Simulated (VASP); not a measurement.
A run of VASP 6.6.1 is set up as follows.

Contents of INCAR:

```
ALGO = Normal ; EDIFF = 1E-6
ENCUT = 520 ; GGA = CA
ISIF = 2 ; ISMEAR = -1
LASPH = T ; LCHARG = F
LREAL = F ; LWAVE = F
NBANDS = 15 ; NELM = 80
PREC = Accurate ; SIGMA = 0.08
```

The input KPOINTS:

```
k-points
0
Gamma
  11 11 15
```

POSCAR

```
Li2Pd
1.0
    4.2546923921      0.0000000000      0.0000000000
   -2.1273461961      3.6846716969      0.0000000000
    0.0000000000      0.0000000000      2.7499925802
Li Pd
2 1
Direct
    0.3333333333      0.6666666667      0.5000000000
    0.6666666667      0.3333333333      0.5000000000
    0.0000000000      0.0000000000      0.0000000000
```

Potentials or basis: VASP PAW LDA potentials, release 64 (Li_sv, Pd).

Run with:

```console
$ cat potpaw_LDA.64/Li_sv/POTCAR potpaw_LDA.64/Pd/POTCAR > POTCAR
$ mpirun -np 1 vasp_std > vasp.out
```

Predict the band gap on the k mesh.

zero (bands 8 and 9 overlap by 2.28 eV).

The LDA single point behind this (3 atoms in its input) needed 46 s on one MPI rank of virtual AMD Turin. The host was shared with other jobs, which can slow a run.
